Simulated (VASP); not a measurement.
# Ag3Sb2 (P4_2cm) in VASP: relaxation of cell and atoms with PBE

Aim: the relaxation of cell and atoms of Ag3Sb2 with PBE.

Everything below comes from runs of VASP 6.6.1. Logs are shortened: lines on timing, memory, paths and dates and some standing lists are left out, and cuts for length are marked.

**1. The cell of the first run**

It takes space group P4_2cm (No. 101, tetragonal). Conventional cell: a = 7.092 Å, b = 7.092 Å, c = 5.341 Å, α = 90.00°, β = 90.00°, γ = 90.00°. Within 3.5 Å of Ag (site symmetry m) lie 5 Ag at 2.67 to 3.27 Å and 4 Sb at 3.03 to 3.12 Å. Ag (site symmetry 2mm) has 2 Ag at 2.67 Å and 4 Sb at 3.56 Å within 3.6 Å. Sb (site symmetry 2) has 2 Sb at 2.67 Å and 6 Ag at 3.03 to 3.56 Å within 3.6 Å.

The cell was generated, and may not be a known phase.

**2. Relaxation of cell and atoms, PBE**

INCAR reads:

```
  PREC = Accurate
  ENCUT = 600
  EDIFF = 1E-6
  ISMEAR = 0
  SIGMA = 0.2
  LREAL = False
  LASPH = True
  NELM = 60
  ALGO = Fast
  ISIF = 3
  LWAVE = False
  LCHARG = False
  GGA = PE
  IBRION = 2
  NSW = 36
  EDIFFG = -0.08
```

KPOINTS reads:

```
Automatic mesh
0
Gamma
  3 3 3
```

POSCAR reads:

```
Ag3Sb2
1.0
    7.0921647000      0.0000000000      0.0000000000
    0.0000000000      7.0921647000      0.0000000000
    0.0000000000      0.0000000000      5.3413346300
Ag Sb
6 4
Direct
    0.8666953000      0.8666953000      0.2827665900
    0.1333047000      0.1333047000      0.2827665900
    0.1333047000      0.8666953000      0.7827665900
    0.8666953000      0.1333047000      0.7827665900
    0.5000000000      0.5000000000      0.4493168500
    0.5000000000      0.5000000000      0.9493168500
    0.0000000000      0.5000000000      0.0117906900
    0.5000000000      0.0000000000      0.5117906900
    0.0000000000      0.5000000000      0.5117906900
    0.5000000000      0.0000000000      0.0117906900
```

Potentials or basis: VASP PAW PBE potentials, release 64 (Ag, Sb).

On the command line:

```bash
$ cat potpaw_PBE.64/Ag/POTCAR potpaw_PBE.64/Sb/POTCAR > POTCAR
$ mpirun -np 1 vasp_std > vasp.out
```

OUTCAR:

```text
PREC = Accurate
   ENCUT = 600
   EDIFF = 1E-6
   ISMEAR = 0
   LREAL = False
   LASPH = True
   NELM = 60
   ISIF = 3
   GGA = PE
   IBRION = 2
   NSW = 36
   EDIFFG = -0.08

 ion  position               nearest neighbor table
   1  0.867  0.867  0.283-   2 2.67   8 3.03   9 3.03   7 3.12  10 3.12   3 3.27   4 3.27   3 3.27
                             4 3.27
   2  0.133  0.133  0.283-   1 2.67   8 3.03   9 3.03   7 3.12  10 3.12   3 3.27   4 3.27   3 3.27
                             4 3.27
   3  0.133  0.867  0.783-   4 2.67   7 3.03  10 3.03   9 3.12   8 3.12   2 3.27   1 3.27   1 3.27
                             2 3.27
   4  0.867  0.133  0.783-   3 2.67   7 3.03  10 3.03   9 3.12   8 3.12   2 3.27   1 3.27   1 3.27
                             2 3.27
   5  0.500  0.500  0.449-   6 2.67   6 2.67   9 3.56   8 3.56   8 3.56   9 3.56
   6  0.500  0.500  0.949-   5 2.67   5 2.67  10 3.56   7 3.56  10 3.56   7 3.56
   7  0.000  0.500  0.012-   9 2.67   9 2.67   3 3.03   4 3.03   1 3.12   2 3.12   6 3.56   6 3.56

   8  0.500  0.000  0.512-  10 2.67  10 2.67   1 3.03   2 3.03   3 3.12   4 3.12   5 3.56   5 3.56

   9  0.000  0.500  0.512-   7 2.67   7 2.67   1 3.03   2 3.03   3 3.12   4 3.12   5 3.56   5 3.56

  10  0.500  0.000  0.012-   8 2.67   8 2.67   3 3.03   4 3.03   1 3.12   2 3.12   6 3.56   6 3.56

  LATTYP: Found a simple tetragonal cell.
 ALAT       =     7.0921647000
 C/A-ratio  =     0.7531317808

  Lattice vectors:

 A1 = (   7.0921647000,   0.0000000000,   0.0000000000)
 A2 = (   0.0000000000,   7.0921647000,   0.0000000000)
 A3 = (   0.0000000000,   0.0000000000,   5.3413346300)

Analysis of symmetry for initial positions (statically):
=====================================================================
 Subroutine PRICEL returns:
 Original cell was already a primitive cell.

 Routine SETGRP: Setting up the symmetry group for a
 simple tetragonal supercell.

 Subroutine GETGRP returns: Found  8 space group operations
 (whereof  4 operations were pure point group operations)
 out of a pool of 16 trial point group operations.

The static configuration has the point symmetry C_2v.
 The point group associated with its full space group is C_4v.

Analysis of symmetry for dynamics (positions and initial velocities):
=====================================================================
 Subroutine PRICEL returns:
 Original cell was already a primitive cell.

 Routine SETGRP: Setting up the symmetry group for a
 simple tetragonal supercell.

 Subroutine GETGRP returns: Found  8 space group operations
 (whereof  4 operations were pure point group operations)
 out of a pool of 16 trial point group operations.

The dynamic configuration has the point symmetry C_2v.
 The point group associated with its full space group is C_4v.

 Subroutine INISYM returns: Found  8 space group operations
 (whereof  4 operations are pure point group operations),
 and found     1 'primitive' translations

----------------------------------------------------------------------------------------

                                     Primitive cell

  volume of cell :     268.6627

  direct lattice vectors                    reciprocal lattice vectors
     7.092164700  0.000000000  0.000000000     0.141000674  0.000000000  0.000000000
     0.000000000  7.092164700  0.000000000     0.000000000  0.141000674  0.000000000
     0.000000000  0.000000000  5.341334630     0.000000000  0.000000000  0.187219126

  length of vectors
     7.092164700  7.092164700  5.341334630     0.141000674  0.141000674  0.187219126

  position of ions in fractional coordinates (direct lattice)
     0.866695300  0.866695300  0.282766590
     0.133304700  0.133304700  0.282766590
     0.133304700  0.866695300  0.782766590
     0.866695300  0.133304700  0.782766590
     0.500000000  0.500000000  0.449316850
     0.500000000  0.500000000  0.949316850
     0.000000000  0.500000000  0.011790690
     0.500000000  0.000000000  0.511790690
     0.000000000  0.500000000  0.511790690
     0.500000000  0.000000000  0.011790690

  ion indices of the primitive-cell ions
   primitive index   ion index
                 1           1
                 2           2
                 3           3
                 4           4
                 5           5
                 6           6
                 7           7
                 8           8
                 9           9
                10          10

----------------------------------------------------------------------------------------

 KPOINTS: Automatic mesh

Automatic generation of k-mesh.
 Grid dimensions read from file:
 generate k-points for:    3    3    3

 Generating k-lattice:

  Cartesian coordinates                     Fractional coordinates (reciprocal lattice)
     0.047000225  0.000000000  0.000000000     0.333333333  0.000000000  0.000000000
     0.000000000  0.047000225  0.000000000     0.000000000  0.333333333  0.000000000
     0.000000000  0.000000000  0.062406375     0.000000000  0.000000000  0.333333333

  Length of vectors
     0.047000225  0.047000225  0.062406375

  Shift w.r.t. Gamma in fractional coordinates (k-lattice)
     0.000000000  0.000000000  0.000000000

 Subroutine IBZKPT returns following result:
 ===========================================

 Found      6 irreducible k-points:

 Following reciprocal coordinates:
            Coordinates               Weight
  0.000000  0.000000  0.000000      1.000000
  0.333333  0.000000  0.000000      4.000000
  0.333333  0.333333  0.000000      4.000000
  0.000000  0.000000  0.333333      2.000000
  0.333333  0.000000  0.333333      8.000000
  0.333333  0.333333  0.333333      8.000000
   k-points           NKPTS =      6   k-points in BZ     NKDIM =      6   number of bands    NBANDS=     51
   number of dos      NEDOS =    301   number of ions     NIONS =     10
   total plane-waves  NPLWV = 172800
   dimension x,y,z NGX =    60 NGY =   60 NGZ =   48
   dimension x,y,z NGXF=   120 NGYF=  120 NGZF=   96
   ions per type =               6   4
   NGX,Y,Z   is equivalent  to a cutoff of  14.06, 14.06, 14.94 a.u.
   NGXF,Y,Z  is equivalent  to a cutoff of  28.13, 28.13, 29.88 a.u.
 SYSTEM =  unknown system
   PREC   = accura    normal or accurate (medium, high low for compatibility)
   ISTART =      0    job   : 0-new  1-cont  2-samecut
   ICHARG =      2    charge: 1-file 2-atom 10-const
   ISPIN  =      1    spin polarized calculation?
   LNONCOLLINEAR =      F non collinear calculations
   LSORBIT =      F    spin-orbit coupling
   LASPH  =      T    aspherical Exc in radial PAW
   ENCUT  =  600.0 eV  44.10 Ry    6.64 a.u.  14.16 14.16 10.67*2*pi/ulx,y,z
   NELM   =     60;   NELMIN=  2; NELMDL= -5     # of ELM steps
   EDIFF  = 0.1E-05   stopping-criterion for ELM
   LREAL  =      F    real-space projection
   EDIFFG = -.8E-01   stopping-criterion for IOM
   NSW    =     36    number of steps for IOM
   IBRION =      2    ionic relax: 0-MD 1-quasi-New 2-CG
   NFREE  =      1    steps in history (QN), initial steepest desc. (CG)
   ISIF   =      3    stress and relaxation
   ISYM   =      2    0-nonsym 1-usesym 2-fastsym
   POTIM  = 0.5000    time-step for ionic-motion
   TEBEG  =    0.0;   TEEND  =   0.0 temperature during run
   PSTRESS=    0.0 pullay stress
   NELECT =      86.0000    total number of electrons
   NUPDOWN=      -1.0000    fix difference up-down
   EMIN   =  10.00;   EMAX   =-10.00  energy-range for DOS
   EFERMI =   0.00;   METHOD = LEGACY
   ISMEAR =     0;   SIGMA  =   0.20  broadening in eV -4-tet -1-fermi 0-gaus
   EFERMI_NEDOS =   21; number of points for ismear=-14 and -15
   IALGO  =     68    algorithm
   IMIX   =      4    mixing-type and parameters
     AMIX     =   0.40;   BMIX     =  1.00
     AMIX_MAG =   1.60;   BMIX_MAG =  1.00
  volume/ion in A,a.u.               =      26.87       181.30
  Fermi-wavevector in a.u.,A,eV,Ry     =   1.119881  2.116268 17.063519  1.254133
  Thomas-Fermi vector in A             =   2.256523
   LORBIT       =      0    0 simple, 1 ext, 2 COOP (PROOUT), +10 PAW based schemes
   GGA     = PE    functional components
   LHFCALC =     F    Hartree Fock is set to
   AEXX    =    0.0000 exact exchange contribution
   IVDW    =     0    specifies the selected vdW correction
   LEPSILON=     F    determine dielectric tensor
   LRPA    =     F    only Hartree local field effects (RPA)
 conjugate gradient relaxation of ions
 non-spin polarized calculation
 RMM-DIIS sequential band-by-band and
 Gauss-broadening in eV      SIGMA  =   0.20
  energy-cutoff  :      600.00
  volume of cell :      268.66
 maximum number of plane-waves:      8978
 NGX is ok and might be reduce to    60

--------------------------------------- Ionic step        1  -------------------------------------------

 number of electron      86.0000006 magnetization

 Free energy of the ion-electron system (eV)
  ---------------------------------------------------
  ext. energy  EPLUGINS =         0.00000000
  ---------------------------------------------------
  free energy    TOTEN  =       -27.28760613 eV

  energy without entropy =      -27.17847944  energy(sigma->0) =      -27.23304278

------------------------ aborting loop because EDIFF is reached ----------------------------------------

  FORCE on cell =-STRESS in cart. coord.  units (eV):
  Direction    XX          YY          ZZ          XY          YZ          ZX
  --------------------------------------------------------------------------------------
  -------------------------------------------------------------------------------------
  Total       -7.9356831     -7.9356831     30.0236515      0.0000000      0.0000000      0.0000000
  in kB      -47.3246582    -47.3246582    179.0468483      0.0000000      0.0000000      0.0000000
  external PRESSURE =      28.1325107 kB  Pullay stress =       0.0000000 kB
[... 73 lines left out ...]
  energy  without entropy=      -29.1443549220  energy(sigma->0) =      -29.19279402

--------------------------------------- Ionic step        3  -------------------------------------------

 number of electron      85.9999996 magnetization

 E-fermi :   4.9557     XC(G=0):  -9.5405

 val. band max:        4.8438228485   @ k =   0.0000   0.0000   0.0000
 cond. band min:       5.0505065481   @ k =   0.3333   0.3333   0.3333
 fundamental gap:      0.2066836996
 Fermi energy:         4.9557477666

 k-point     1 :       0.0000    0.0000    0.0000
  band No.  band energies     occupation
      1      -5.5330      2.00000
      2      -5.0670      2.00000
      3      -2.6615      2.00000
      4      -2.5583      2.00000
      5      -0.2935      2.00000
      6      -0.0944      2.00000
[... 350 lines left out ...]
  FREE ENERGIE OF THE ION-ELECTRON SYSTEM (eV)
  ---------------------------------------------------
  free  energy   TOTEN  =       -29.2484610004 eV

  energy  without entropy=      -29.1570896060  energy(sigma->0) =      -29.20277530

 E-fermi :   6.5334     XC(G=0): -10.0115

 val. band max:        6.4781254482   @ k =   0.0000   0.0000   0.3333
 cond. band min:       6.5836559902   @ k =   0.3333   0.3333   0.0000
 fundamental gap:      0.1055305420
 Fermi energy:         6.5333808709

 k-point     1 :       0.0000    0.0000    0.0000
  band No.  band energies     occupation
      1      -4.8628      2.00000
      2      -3.8557      2.00000
      3      -2.5288      2.00000
      4      -2.4120      2.00000
      5      -0.1677      2.00000
      6       0.7382      2.00000
[... 313 lines left out ...]
     50       9.1540      0.00000
     51       9.8139      0.00000

[... ionic steps 4 to 20 ...]

--------------------------------------- Ionic step       21  -------------------------------------------

 number of electron      85.9999989 magnetization

------------------------ aborting loop because EDIFF is reached ----------------------------------------

  FORCE on cell =-STRESS in cart. coord.  units (eV):
  Direction    XX          YY          ZZ          XY          YZ          ZX
  --------------------------------------------------------------------------------------
  -------------------------------------------------------------------------------------
  Total       -1.1077760     -1.1077760     -1.2922452      0.0000000      0.0000000      0.0000000
  in kB       -6.6213821     -6.6213821     -7.7239885      0.0000000      0.0000000      0.0000000
  external PRESSURE =      -6.9889175 kB  Pullay stress =       0.0000000 kB
[... 73 lines left out ...]
  energy  without entropy=      -31.4951666902  energy(sigma->0) =      -31.52970760

--------------------------------------- Ionic step       23  -------------------------------------------

 number of electron      86.0000003 magnetization

 Free energy of the ion-electron system (eV)
  ---------------------------------------------------
  ext. energy  EPLUGINS =         0.00000000
  ---------------------------------------------------
  free energy    TOTEN  =       -31.57446581 eV

  energy without entropy =      -31.50356624  energy(sigma->0) =      -31.53901603

 E-fermi :   6.0982     XC(G=0):  -9.7300

 val. band max:        6.0954660690   @ k =   0.3333   0.3333   0.0000
 cond. band min:       6.1938812172   @ k =   0.3333   0.3333   0.3333
 fundamental gap:      0.0984151482
 Fermi energy:         6.0981550531

 k-point     1 :       0.0000    0.0000    0.0000
  band No.  band energies     occupation
      1      -5.1722      2.00000
      2      -4.1768      2.00000
      3      -3.0160      2.00000
      4      -2.7774      2.00000
      5      -0.5753      2.00000
      6       0.2442      2.00000
[... 350 lines left out ...]
  FREE ENERGIE OF THE ION-ELECTRON SYSTEM (eV)
  ---------------------------------------------------
  free  energy   TOTEN  =       -31.5744658092 eV

  energy  without entropy=      -31.5035662410  energy(sigma->0) =      -31.53901603

 reached required accuracy - stopping structural energy minimisation
```

Wall time 23 min (1 thread of AMD EPYC 9R45 (Zen 5), shared host); peak memory 0.46 GiB.

Results:

- Free energy: -31.5745 eV
- Relaxed volume: 26.48 Å³/atom
- Relaxed cell: a = 6.350 Å, b = 6.350 Å, c = 6.568 Å, α = 90.00°, β = 90.00°, γ = 90.00°
- Space group after relaxing (to 0.1 Å): P4_2/mcm (No. 132)
- Energy gained by relaxing: 428.7 meV/atom
- Ionic steps: 23
- Pressure after relaxing: 0.0 GPa
- Largest force after relaxing: 0.015 eV/Å
- Band gap on the k mesh: zero (bands 43 and 44 overlap by 0.92 eV)

Forces on the atoms (eV/Å):
```
Ag  -0.008 -0.008 -0.010
Ag   0.008  0.008 -0.010
Ag   0.008 -0.008 -0.010
Ag  -0.008  0.008 -0.010
Ag   0.000  0.000  0.007
Ag   0.000  0.000  0.007
Sb   0.000  0.000  0.007
Sb   0.000  0.000  0.007
Sb   0.000  0.000  0.007
Sb   0.000  0.000  0.007
```

The path:
```csv
step,energy change (eV),largest force (eV/Å),pressure (GPa),volume (Å³)
1,0.0000,0.4598,2.81,268.66
2,-1.9536,1.0592,-4.70,284.48
3,-1.9609,1.0998,-4.90,285.16
4,-3.0124,1.3435,-1.61,255.12
5,-3.1628,1.3876,1.24,241.57
6,-3.4945,0.5954,1.33,240.23
7,-3.5971,0.3773,1.74,239.30
8,-3.6642,0.3030,3.05,237.42
9,-3.7576,0.3258,-2.27,261.73
10,-3.8137,0.2619,-0.51,251.95
11,-3.8497,0.2322,-0.42,252.24
12,-3.9230,0.2590,-0.07,253.11
13,-3.8610,0.7419,1.17,254.86
14,-3.9379,0.3512,0.19,253.57
15,-3.9674,0.3557,0.20,254.37
16,-4.0558,0.3712,0.20,256.78
17,-4.1889,0.3871,0.24,261.64
18,-3.7105,1.2365,1.18,271.55
19,-4.1995,0.3955,0.30,262.51
20,-4.2684,0.1704,-0.40,266.15
21,-4.2775,0.0756,-0.70,268.05
22,-4.2766,0.0883,0.75,261.59
23,-4.2869,0.0150,-0.02,264.83
```

Final structure:
```xyz
10
Lattice="6.3500 0.0000 0.0000 0.0000 6.3500 0.0000 0.0000 0.0000 6.5678" Properties=species:S:1:pos:R:3 pbc="T T T"
Ag    4.8847    4.8847    1.6942
Ag    1.4653    1.4653    1.6942
Ag    1.4653    4.8847    4.9781
Ag    4.8847    1.4653    4.9781
Ag    3.1750    3.1750    3.3318
Ag    3.1750    3.1750    0.0479
Sb    0.0000    3.1750    0.0501
Sb    3.1750    0.0000    3.3340
Sb    0.0000    3.1750    3.3340
Sb    3.1750    0.0000    0.0501
```

Caveat: the k points lie up to 0.33 Å⁻¹ apart in the final cell, too coarse for converged energies and pressures of a metal; a cell axis changed by over 15 % at a fixed basis, so the end point is rough; spin-orbit coupling is left out, which moves the levels of the heavy elements.

The gap in the log of VASP goes by the Fermi energy; the results here count the filled bands.